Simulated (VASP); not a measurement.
# C (Fd-3m) in VASP: vibrations by perturbation theory with PBE

Aim: the vibrations by perturbation theory of C with PBE.

Everything below comes from runs of VASP 6.6.1. Logs are shortened: lines on timing, memory, paths and dates and some standing lists are left out, and cuts for length are marked.

## (1) The cell of the first run

The structure is cubic, space group Fd-3m (No. 227). The conventional cell has a = 3.572 Å, b = 3.572 Å, c = 3.572 Å, α = 90.00°, β = 90.00°, γ = 90.00°. C (site symmetry -43m) has 4 C at 1.55 Å within 2.1 Å.

## (2) Vibrations by perturbation theory, PBE

Contents of INCAR:

```
  ALGO = Normal
  EDIFF = 1E-8
  ENCUT = 600
  GGA = PE
  GGA_COMPAT = F
  IBRION = 8
  ISIF = 2
  ISMEAR = 0
  LASPH = T
  LCHARG = T
  LEPSILON = T
  LREAL = F
  LWAVE = F
  NBANDS = 11
  NELM = 120
  NSW = 1
  PREC = Accurate
  SIGMA = 0.01
```

Contents of KPOINTS:

```
k-points
0
Gamma
  12 12 12
```

Contents of POSCAR:

```
C
1.0
    0.0000000000      1.7857952420      1.7857952420
    1.7857952420      0.0000000000      1.7857952420
    1.7857952420      1.7857952420      0.0000000000
C
2
Direct
    0.0000000000      0.0000000000      0.0000000000
    0.2500000000      0.2500000000      0.2500000000
```

Potentials or basis: VASP PAW PBE potentials, release 64 (C).

On the command line:

```
$ cat potpaw_PBE.64/C/POTCAR > POTCAR
$ mpirun -np 1 vasp_std > vasp.out
```

OUTCAR:

```text
EDIFF = 1E-8
   ENCUT = 600
   GGA = PE
   IBRION = 8
   ISIF = 2
   ISMEAR = 0
   LASPH = T
   LEPSILON = T
   LREAL = F
   NELM = 120
   NSW = 1
   PREC = Accurate

 ion  position               nearest neighbor table
   1  0.000  0.000  0.000-   2 1.55   2 1.55   2 1.55   2 1.55
   2  0.250  0.250  0.250-   1 1.55   1 1.55   1 1.55   1 1.55

  LATTYP: Found a face centered cubic cell.
 ALAT       =     3.5715904840

  Lattice vectors:

 A1 = (   0.0000000000,   1.7857952420,   1.7857952420)
 A2 = (   1.7857952420,   0.0000000000,   1.7857952420)
 A3 = (   1.7857952420,   1.7857952420,   0.0000000000)

Analysis of symmetry for initial positions (statically):
=====================================================================
 Subroutine PRICEL returns:
 Original cell was already a primitive cell.

 Routine SETGRP: Setting up the symmetry group for a
 face centered cubic supercell.

 Subroutine GETGRP returns: Found 48 space group operations
 (whereof 24 operations were pure point group operations)
 out of a pool of 48 trial point group operations.

The static configuration has the point symmetry T_d .
 The point group associated with its full space group is O_h .

Analysis of symmetry for dynamics (positions and initial velocities):
=====================================================================
 Subroutine PRICEL returns:
 Original cell was already a primitive cell.

 Routine SETGRP: Setting up the symmetry group for a
 face centered cubic supercell.

 Subroutine GETGRP returns: Found 48 space group operations
 (whereof 24 operations were pure point group operations)
 out of a pool of 48 trial point group operations.

The dynamic configuration has the point symmetry T_d .
 The point group associated with its full space group is O_h .

 Subroutine INISYM returns: Found 48 space group operations
 (whereof 24 operations are pure point group operations),
 and found     1 'primitive' translations

[... 564 lines left out ...]
 MACROSCOPIC STATIC DIELECTRIC TENSOR (including local field effects in DFT)
 ------------------------------------------------------
           5.856075    -0.000000     0.000000
           0.000000     5.856075     0.000000
          -0.000000     0.000000     5.856075
 ------------------------------------------------------

 PIEZOELECTRIC TENSOR (including local field effects)  for field in x, y, z        (e  Angst)
          XX          YY          ZZ          XY          YZ          ZX
  --------------------------------------------------------------------------------
  x    -0.00000    -0.00000     0.00000     0.00000    -0.00000     0.00000
  y    -0.00000     0.00000    -0.00000     0.00000     0.00000    -0.00000
  z     0.00000     0.00000     0.00000     0.00000     0.00000     0.00000

 PIEZOELECTRIC TENSOR (including local field effects)  for field in x, y, z        (C/m^2)
          XX          YY          ZZ          XY          YZ          ZX
  --------------------------------------------------------------------------------
  x    -0.00000    -0.00000     0.00000     0.00000    -0.00000     0.00000
  y    -0.00000     0.00000    -0.00000     0.00000     0.00000    -0.00000
  z     0.00000     0.00000     0.00000     0.00000     0.00000     0.00000

 BORN EFFECTIVE CHARGES (including local field effects) (in |e|, cummulative output)
 ---------------------------------------------------------------------------------
 ion    1
    1     0.00000     0.00000     0.00000
    2     0.00000     0.00000     0.00000
    3    -0.00000     0.00000     0.00000
 ion    2
    1     0.00000     0.00000     0.00000
    2     0.00000     0.00000     0.00000
    3     0.00000    -0.00000     0.00000

 INTERNAL STRAIN TENSOR FOR ION    2 for displacements in x,y,z  (eV/Angst):
          X           Y           Z          XY          YZ          ZX
  --------------------------------------------------------------------------------
  x    -0.00000     0.00000     0.00000     0.00000    -2.77515     0.00000
  y     0.00000     0.00000     0.00000     0.00000     0.00000    -2.77515
  z     0.00000     0.00000    -0.00000    -2.77515     0.00000     0.00000

 SECOND DERIVATIVES (NOT SYMMETRIZED)
 ------------------------------------
               1X          1Y          1Z          2X          2Y          2Z
  1X   -36.955898    0.000000    0.000000   36.955898    0.000000    0.000000
  1Y     0.000000  -36.955898    0.000000    0.000000   36.955898    0.000000
  1Z     0.000000    0.000000  -36.955898    0.000000    0.000000   36.955898
  2X    36.955898    0.000000    0.000000  -36.955898    0.000000    0.000000
  2Y     0.000000   36.955898    0.000000    0.000000  -36.955898    0.000000
  2Z     0.000000    0.000000   36.955898    0.000000    0.000000  -36.955898

 Eigenvectors and eigenvalues of the dynamical matrix
 ----------------------------------------------------

   1 f  =   38.780912 THz   243.667659 2PiTHz 1293.591996 cm-1   160.384894 meV
             X         Y         Z           dx          dy          dz
      0.000000  0.000000  0.000000     0.000000   -0.707107    0.000000
      0.892898  0.892898  0.892898     0.000000    0.707107    0.000000
[... 21 lines left out ...]
   6 f  =    0.000000 THz     0.000000 2PiTHz    0.000000 cm-1     0.000000 meV
             X         Y         Z           dx          dy          dz
      0.000000  0.000000  0.000000     0.000000    0.000000    0.707107
      0.892898  0.892898  0.892898     0.000000    0.000000    0.707107

--------------------------------------------------------------------------------------------------------

 MACROSCOPIC STATIC DIELECTRIC TENSOR IONIC CONTRIBUTION
 ------------------------------------------------------
           0.000000     0.000000     0.000000
           0.000000     0.000000     0.000000
           0.000000     0.000000     0.000000
 ------------------------------------------------------

 ELASTIC MODULI CONTR FROM IONIC RELAXATION (kBar)
 Direction    XX          YY          ZZ          XY          YZ          ZX
 --------------------------------------------------------------------------------
 XX          -0.0000      0.0000      0.0000      0.0000     -0.0000      0.0000
 YY           0.0000     -0.0000      0.0000      0.0000      0.0000      0.0000
 ZZ           0.0000      0.0000     -0.0000     -0.0000      0.0000      0.0000
 XY           0.0000      0.0000     -0.0000    -29.3140      0.0000      0.0000
 YZ          -0.0000      0.0000      0.0000      0.0000    -29.3140      0.0000
 ZX           0.0000      0.0000      0.0000      0.0000      0.0000    -29.3140
 --------------------------------------------------------------------------------

 PIEZOELECTRIC TENSOR IONIC CONTR  for field in x, y, z        (C/m^2)
          XX          YY          ZZ          XY          YZ          ZX
  --------------------------------------------------------------------------------
  x     0.00000     0.00000     0.00000     0.00000     0.00000     0.00000
  y     0.00000     0.00000     0.00000     0.00000     0.00000     0.00000
  z    -0.00000    -0.00000     0.00000     0.00000    -0.00000     0.00000
```

OSZICAR:

```text
N       E                     dE             d eps       ncg     rms          rms(c)
DAV:   1     0.270220658162E+01    0.27022E+01   -0.53027E+03  1632   0.814E+02
DAV:   2    -0.183616304508E+02   -0.21064E+02   -0.20000E+02  2072   0.129E+02
[... 114 lines left out ...]
RMM:   4    -0.111930948119E+00   -0.76452E-03   -0.30856E-04  9333   0.934E-02    0.137E-02
RMM:   5    -0.111862146687E+00    0.68801E-04   -0.24584E-05 10068   0.131E-02    0.102E-03
RMM:   6    -0.111857749993E+00    0.43967E-05   -0.29724E-06 10128   0.828E-04    0.518E-04
RMM:   7    -0.111854109378E+00    0.36406E-05   -0.11081E-06 10235   0.482E-04    0.736E-05
RMM:   8    -0.111853843900E+00    0.26548E-06   -0.19177E-08 10366   0.767E-05    0.117E-05
RMM:   9    -0.111853731314E+00    0.11259E-06    0.16914E-09 10612   0.161E-05    0.351E-06
RMM:  10    -0.111853738212E+00   -0.68981E-08   -0.10441E-08  9358   0.728E-06    0.271E-07
 Linear response finished
```

Wall time 4.1 min (1 thread of Intel Xeon (Emerald Rapids), shared host); peak memory 0.2 GiB.

What came out:

| Item | Value |
| --- | --- |
| Electronic dielectric tensor (diagonal) | 5.86 |
| Born charges (mean of the diagonal) | C +0.00 e |
| Highest phonon frequency at Γ | 1294 cm⁻¹ |

Phonon frequencies in cm⁻¹ (negative: imaginary):
| q point | frequencies |
| --- | --- |
| (0.000, 0.000, 0.000) | 0 0 0 1294 1294 1294 |

Electronic dielectric tensor:
```
5.86 0.00 0.00
0.00 5.86 0.00
0.00 0.00 5.86
```

Born effective charge tensors (e):
atom 1, C
```
0.00 0.00 0.00
0.00 0.00 0.00
0.00 0.00 0.00
```
atom 2, C
```
0.00 0.00 0.00
0.00 0.00 0.00
0.00 0.00 0.00
```
